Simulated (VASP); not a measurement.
# TiAl3 (Immm) in VASP: notebook

The runs below take TiAl3 through single point, with PBE.

Program: VASP 6.6.1. These are calculated values, not measurements. Logs are shortened: lines on timing, memory, paths and dates and some standing lists are left out, and cuts for length are marked.

## 1. The cell of the first run

Symmetry: Immm, No. 71, orthorhombic system. The conventional cell has a = 3.704 Å, b = 4.127 Å, c = 8.622 Å, α = 90.00°, β = 90.00°, γ = 90.00°. Ti (site symmetry mmm) has 12 Al at 2.77 to 2.98 Å and 2 Ti at 3.70 Å within 3.8 Å. Within 3.8 Å of Al (site symmetry mmm) lie 4 Ti at 2.77 Å and 10 Al at 2.84 to 3.70 Å. Within 3.8 Å of Al (site symmetry mm2) lie 10 Al at 2.77 to 3.70 Å and 4 Ti at 2.84 to 2.98 Å.

## 2. Single point, PBE (normal strain along x -0.0367, normal strain along y +0.0733)

INCAR

```
  PREC = Accurate
  ENCUT = 520
  EDIFF = 1E-6
  ISMEAR = 0
  SIGMA = 0.15
  LREAL = F
  LASPH = T
  NELM = 60
  ALGO = Fast
  ISIF = 2
  LWAVE = F
  LCHARG = T
  GGA = PE
  LELF = T
  LVHAR = T
  NBANDS = 18
```

KPOINTS

```
regular mesh
0
Gamma
  14 14 14
```

POSCAR

```
TiAl3
1.0
   -1.8520203317      2.0635040196      4.3111351100
    1.8520203317     -2.0635040196      4.3111351100
    1.8520203317      2.0635040196     -4.3111351100
Ti Al
1 3
Direct
    0.0000000000      0.0000000000      0.0000000000
    0.5000000000      0.5000000000      0.0000000000
    0.7500000000      0.2500000000      0.5000000000
    0.2500000000      0.7500000000      0.5000000000
```

Potentials or basis: VASP PAW PBE potentials, release 64 (Ti_sv, Al).

Started as:

```bash
$ cat potpaw_PBE.64/Ti_sv/POTCAR potpaw_PBE.64/Al/POTCAR > POTCAR
$ mpirun -np 1 vasp_std > vasp.out
```

OUTCAR:

```text
PREC = Accurate
   ENCUT = 520
   EDIFF = 1E-6
   ISMEAR = 0
   LREAL = F
   LASPH = T
   NELM = 60
   ISIF = 2
   GGA = PE

 ion  position               nearest neighbor table
   1  0.000  0.000  0.000-   2 2.77   2 2.77   2 2.77   2 2.77   4 2.84   3 2.84   3 2.84   4 2.84
                             3 2.98   3 2.98   4 2.98   4 2.98
   2  0.500  0.500  0.000-   1 2.77   1 2.77   1 2.77   1 2.77   3 2.84   4 2.84   4 2.84   3 2.84
                             3 2.98   4 2.98   3 2.98   4 2.98
   3  0.750  0.250  0.500-   4 2.77   4 2.77   4 2.77   4 2.77   1 2.84   2 2.84   2 2.84   1 2.84
                             1 2.98   2 2.98   1 2.98   2 2.98
   4  0.250  0.750  0.500-   3 2.77   3 2.77   3 2.77   3 2.77   2 2.84   1 2.84   1 2.84   2 2.84
                             1 2.98   1 2.98   2 2.98   2 2.98

  LATTYP: Found a body centered orthorhombic cell.
 ALAT       =     3.7040406634
 B/A-ratio  =     1.1141908025
 C/A-ratio  =     2.3278011781

  Lattice vectors:

 A1 = (  -1.8520203317,   2.0635040196,   4.3111351100)
 A2 = (   1.8520203317,  -2.0635040196,   4.3111351100)
 A3 = (   1.8520203317,   2.0635040196,  -4.3111351100)

Analysis of symmetry for initial positions (statically):
=====================================================================
 Subroutine PRICEL returns:
 Original cell was already a primitive cell.

 Routine SETGRP: Setting up the symmetry group for a
 body centered orthorhombic supercell.

 Subroutine GETGRP returns: Found  8 space group operations
 (whereof  8 operations were pure point group operations)
 out of a pool of  8 trial point group operations.

The static configuration has the point symmetry D_2h.

Analysis of symmetry for dynamics (positions and initial velocities):
=====================================================================
 Subroutine PRICEL returns:
 Original cell was already a primitive cell.

 Routine SETGRP: Setting up the symmetry group for a
 body centered orthorhombic supercell.

 Subroutine GETGRP returns: Found  8 space group operations
 (whereof  8 operations were pure point group operations)
 out of a pool of  8 trial point group operations.

The dynamic configuration has the point symmetry D_2h.

 Subroutine INISYM returns: Found  8 space group operations
 (whereof  8 operations are pure point group operations),
 and found     1 'primitive' translations

----------------------------------------------------------------------------------------

                                     Primitive cell

  volume of cell :      65.9026

  direct lattice vectors                    reciprocal lattice vectors
    -1.852020332  2.063504020  4.311135110     0.000000000  0.242306288  0.115978736
     1.852020332 -2.063504020  4.311135110     0.269975438  0.000000000  0.115978736
     1.852020332  2.063504020 -4.311135110     0.269975438  0.242306288  0.000000000

  length of vectors
     5.125808627  5.125808627  5.125808627     0.268632471  0.293832953  0.362765867

  position of ions in fractional coordinates (direct lattice)
     0.000000000  0.000000000  0.000000000
     0.500000000  0.500000000  0.000000000
     0.750000000  0.250000000  0.500000000
     0.250000000  0.750000000  0.500000000

  ion indices of the primitive-cell ions
   primitive index   ion index
                 1           1
                 2           2
                 3           3
                 4           4

----------------------------------------------------------------------------------------

 KPOINTS: regular mesh

Automatic generation of k-mesh.
 Grid dimensions read from file:
 generate k-points for:   14   14   14

 Generating k-lattice:

  Cartesian coordinates                     Fractional coordinates (reciprocal lattice)
     0.000000000  0.017307592  0.008284195     0.071428571  0.000000000 -0.000000000
     0.019283960  0.000000000  0.008284195     0.000000000  0.071428571 -0.000000000
     0.019283960  0.017307592  0.000000000     0.000000000  0.000000000  0.071428571

  Length of vectors
     0.019188034  0.020988068  0.025911848

  Shift w.r.t. Gamma in fractional coordinates (k-lattice)
     0.000000000  0.000000000  0.000000000

 Subroutine IBZKPT returns following result:
 ===========================================

 Found    428 irreducible k-points:

 Following reciprocal coordinates:
            Coordinates               Weight
  0.000000  0.000000  0.000000      1.000000
  0.071429  0.000000 -0.000000      4.000000
  0.142857  0.000000 -0.000000      4.000000
  0.214286  0.000000 -0.000000      4.000000
  0.285714  0.000000 -0.000000      4.000000
  0.357143  0.000000 -0.000000      4.000000
[... 16 lines left out ...]
  0.000000  0.142857 -0.000000      4.000000
  0.071429  0.142857 -0.000000      8.000000
 [... further k-points ...]
   k-points           NKPTS =    428   k-points in BZ     NKDIM =    428   number of bands    NBANDS=     18
   number of dos      NEDOS =    301   number of ions     NIONS =      4
   total plane-waves  NPLWV =  64000
   dimension x,y,z NGX =    40 NGY =   40 NGZ =   40
   dimension x,y,z NGXF=    80 NGYF=   80 NGZF=   80
   ions per type =               1   3
   NGX,Y,Z   is equivalent  to a cutoff of  12.97, 12.97, 12.97 a.u.
   NGXF,Y,Z  is equivalent  to a cutoff of  25.95, 25.95, 25.95 a.u.
 SYSTEM =  unknown system
   PREC   = accura    normal or accurate (medium, high low for compatibility)
   ISTART =      0    job   : 0-new  1-cont  2-samecut
   ICHARG =      2    charge: 1-file 2-atom 10-const
   ISPIN  =      1    spin polarized calculation?
   LNONCOLLINEAR =      F non collinear calculations
   LSORBIT =      F    spin-orbit coupling
   LASPH  =      T    aspherical Exc in radial PAW
   ENCUT  =  520.0 eV  38.22 Ry    6.18 a.u.   9.53  9.53  9.53*2*pi/ulx,y,z
   NELM   =     60;   NELMIN=  2; NELMDL= -5     # of ELM steps
   EDIFF  = 0.1E-05   stopping-criterion for ELM
   LREAL  =      F    real-space projection
   EDIFFG = 0.1E-04   stopping-criterion for IOM
   NSW    =      0    number of steps for IOM
   IBRION =     -1    ionic relax: 0-MD 1-quasi-New 2-CG
   NFREE  =      0    steps in history (QN), initial steepest desc. (CG)
   ISIF   =      2    stress and relaxation
   ISYM   =      2    0-nonsym 1-usesym 2-fastsym
   POTIM  = 0.5000    time-step for ionic-motion
   TEBEG  =    0.0;   TEEND  =   0.0 temperature during run
   PSTRESS=    0.0 pullay stress
   NELECT =      21.0000    total number of electrons
   NUPDOWN=      -1.0000    fix difference up-down
   EMIN   =  10.00;   EMAX   =-10.00  energy-range for DOS
   EFERMI =   0.00;   METHOD = LEGACY
   ISMEAR =     0;   SIGMA  =   0.15  broadening in eV -4-tet -1-fermi 0-gaus
   EFERMI_NEDOS =   21; number of points for ismear=-14 and -15
   IALGO  =     68    algorithm
   IMIX   =      4    mixing-type and parameters
     AMIX     =   0.40;   BMIX     =  1.00
     AMIX_MAG =   1.60;   BMIX_MAG =  1.00
  volume/ion in A,a.u.               =      16.48       111.18
  Fermi-wavevector in a.u.,A,eV,Ry     =   1.118185  2.113063 17.011880  1.250338
  Thomas-Fermi vector in A             =   2.254814
   LORBIT       =      0    0 simple, 1 ext, 2 COOP (PROOUT), +10 PAW based schemes
   GGA     = PE    functional components
   LHFCALC =     F    Hartree Fock is set to
   AEXX    =    0.0000 exact exchange contribution
   IVDW    =     0    specifies the selected vdW correction
   LEPSILON=     F    determine dielectric tensor
   LRPA    =     F    only Hartree local field effects (RPA)
 non-spin polarized calculation
 RMM-DIIS sequential band-by-band and
 Gauss-broadening in eV      SIGMA  =   0.15
  energy-cutoff  :      520.00
  volume of cell :       65.90
 maximum number of plane-waves:      1798
 NGX is ok and might be reduce to    40

 number of electron      21.0000003 magnetization

 Free energy of the ion-electron system (eV)
  ---------------------------------------------------
  ext. energy  EPLUGINS =         0.00000000
  ---------------------------------------------------
  free energy    TOTEN  =       -20.51226573 eV

  energy without entropy =      -20.49141529  energy(sigma->0) =      -20.50184051

 E-fermi :   7.8883     XC(G=0): -10.5865

 val. band max:        7.8878534600   @ k =  -0.3571  -0.2143   0.1429
 cond. band min:       7.8909169277   @ k =  -0.2857  -0.2857   0.2143
 fundamental gap:      0.0030634677
 Fermi energy:         7.8883210320

 k-point     1 :       0.0000    0.0000    0.0000
  band No.  band energies     occupation
      1     -48.7284      2.00000
      2     -25.0810      2.00000
      3     -24.9918      2.00000
      4     -24.9462      2.00000
      5      -2.0145      2.00000
      6       5.1025      2.00000
[... 10 lines left out ...]
     17      11.4699      0.00000
     18      11.8021      0.00000

 k-point     2 :       0.0714    0.0000   -0.0000
  band No.  band energies     occupation
      1     -48.7284      2.00000
      2     -25.0816      2.00000
      3     -24.9918      2.00000
      4     -24.9462      2.00000
      5      -1.9587      2.00000
      6       4.7741      2.00000
[... 10 lines left out ...]
     17      11.6439      0.00000
     18      11.8309      0.00000

 k-point     3 :       0.1429    0.0000   -0.0000
  band No.  band energies     occupation
      1     -48.7283      2.00000
      2     -25.0832      2.00000
      3     -24.9917      2.00000
      4     -24.9463      2.00000
      5      -1.7920      2.00000
      6       4.2784      2.00000
[... 10 lines left out ...]
     17      11.9610      0.00000
     18      12.1292      0.00000

 k-point     4 :       0.2143    0.0000   -0.0000
  band No.  band energies     occupation
      1     -48.7282      2.00000
      2     -25.0856      2.00000
      3     -24.9916      2.00000
      4     -24.9463      2.00000
      5      -1.5169      2.00000
      6       3.6548      2.00000
[... 375 lines left out ...]
      4     -24.9461      2.00000
      5      -1.9124      2.00000
      6       5.1778      2.00000
[... 10 lines left out ...]
     17      11.4381      0.00000
     18      12.5154      0.00000

 k-point    23 :       0.0000    0.1429   -0.0000
  band No.  band energies     occupation
      1     -48.7280      2.00000
      2     -25.0804      2.00000
      3     -24.9986      2.00000
      4     -24.9457      2.00000
      5      -1.7475      2.00000
      6       4.5003      2.00000
[... 10 lines left out ...]
     17      11.5673      0.00000
     18      13.3507      0.00000

 k-point    24 :       0.0714    0.1429   -0.0000
  band No.  band energies     occupation
      1     -48.7280      2.00000
      2     -25.0810      2.00000
      3     -24.9985      2.00000
      4     -24.9458      2.00000
      5      -1.6517      2.00000
      6       4.1090      2.00000
[... 10 lines left out ...]
     17      11.7816      0.00000
     18      13.2011      0.00000

 [... further k-points ...]

------------------------ aborting loop because EDIFF is reached ----------------------------------------

  FORCE on cell =-STRESS in cart. coord.  units (eV):
  Direction    XX          YY          ZZ          XY          YZ          ZX
  --------------------------------------------------------------------------------------
  -------------------------------------------------------------------------------------
  Total        0.4312741     -4.2892981     -0.1435137     -0.0000000      0.0000000      0.0000000
  in kB       10.4848270   -104.2783434     -3.4890026     -0.0000000      0.0000000      0.0000000
  external PRESSURE =     -32.4275063 kB  Pullay stress =       0.0000000 kB

 VOLUME and BASIS-vectors are now :
 -----------------------------------------------------------------------------
  energy-cutoff  :      520.00
  volume of cell :       65.90
      direct lattice vectors                 reciprocal lattice vectors
    -1.852020332  2.063504020  4.311135110     0.000000000  0.242306288  0.115978736
     1.852020332 -2.063504020  4.311135110     0.269975438  0.000000000  0.115978736
     1.852020332  2.063504020 -4.311135110     0.269975438  0.242306288  0.000000000

 POSITION                                       TOTAL-FORCE (eV/Angst)
 -----------------------------------------------------------------------------------
      0.00000      0.00000      0.00000         0.000000     -0.000000     -0.000000
      0.00000      0.00000      4.31114         0.000000     -0.000000      0.000000
      0.00000      2.06350      2.15557        -0.000000      0.000000      0.057786
      1.85202      0.00000      2.15557        -0.000000     -0.000000     -0.057786
 -----------------------------------------------------------------------------------
    total drift:                               -0.000000     -0.000000     -0.000000

  FREE ENERGIE OF THE ION-ELECTRON SYSTEM (eV)
  ---------------------------------------------------
  free  energy   TOTEN  =       -20.5122657328 eV

  energy  without entropy=      -20.4914152937  energy(sigma->0) =      -20.50184051
```

Run time: 14 min. Hardware: 1 thread of Intel Xeon 6975P-C (Granite Rapids), shared host; peak memory 0.61 GiB.

What came out:

- Free energy: -20.5123 eV
- Pressure: -3.2 GPa
- Largest force: 0.058 eV/Å
- Band gap on the k mesh: zero (an odd number of electrons rules out a gap without spin polarisation)

Forces on the atoms (eV/Å):
```
Ti   0.000  0.000  0.000
Al   0.000  0.000  0.000
Al   0.000  0.000  0.058
Al   0.000  0.000 -0.058
```

Stress tensor (GPa, compression positive):
```
  1.05   0.00   0.00
  0.00 -10.43   0.00
  0.00   0.00  -0.35
```

Caveat: the cell differs from its parent crystal (normal strain along x -0.0367, normal strain along y +0.0733); the stress differs along the axes, from -10 to 1 GPa.

[end of part 1 of 2]
